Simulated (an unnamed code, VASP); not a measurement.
## One calculation of HfO2, two programs

```
CELL_PARAMETERS angstrom
3.60430 0.00000 0.00000
0.00000 3.60430 0.00000
0.00000 0.00000 5.26397
ATOMIC_POSITIONS crystal
Hf 0.50000 0.37515 0.54274
Hf 0.00000 0.00000 0.00000
O 0.00000 0.50000 0.69325
O 0.50000 0.00000 0.80675
O 0.50000 0.00000 0.30675
O 0.00000 0.50000 0.19325
```

Alike in both runs: task single point; functional PBE; k mesh 6 × 6 × 4; occupations gaussian, width 0.05 eV; no spin polarisation.

|  | VASP | unnamed code |
| --- | --- | --- |
| version | VASP 6.6.1 | unnamed code |
| potentials or method | VASP PAW PBE potentials, release 64 (Hf_pv, O) | scalar-relativistic, plane waves, PAW |
| plane-wave cutoff (eV) | 520 | 420 |
| valence electrons in the cell | 44 | 76 |

The unnamed code gave:

| Quantity | Value |
| --- | --- |
| gap on the k mesh at the Fermi level (eV) | 3.88 |
| least direct gap on the mesh (eV) | 4.09 |
| pressure (GPa) | 13.2 |
| traceless stress, the component that is largest in VASP (GPa) | 3.75 |
| rms of the force components (eV/Å) | 1.823 |

What did VASP give for the same quantities?

gap on the k mesh at the Fermi level (eV): 3.84; least direct gap on the mesh (eV): 4.06; pressure (GPa): 10.3; traceless stress, the component that is largest in VASP (GPa): 3.77; rms of the force components (eV/Å): 1.804.

Atom by atom the forces differ by 0.041 eV/Å (rms over components). VASP's potentials hold 44 valence electrons a cell and the unnamed code's 76, so a difference there can come from the potentials and not from the codes.

Neither program's run includes spin-orbit coupling.

Cost of the runs:

|  | VASP | unnamed code |
| --- | --- | --- |
| wall time | not given | 7.6 s |
| run on | 1 core | 2 threads |
| processor | Intel Xeon 8259CL | Intel Xeon Platinum 8488C (Sapphire Rapids) |
| launch command | `mpirun -np 1 vasp_std > vasp.out` | `dft run input.yaml --threads 2 --pin off --max-ram 5120MiB --backend cpu --events-out ev --progress --plain --runs-dir out` |

Each time is that of a single run on a shared host, so it is rough. A run may also have computed things that aren't shown. The unnamed code was a development build. These times show the scale of the cost.
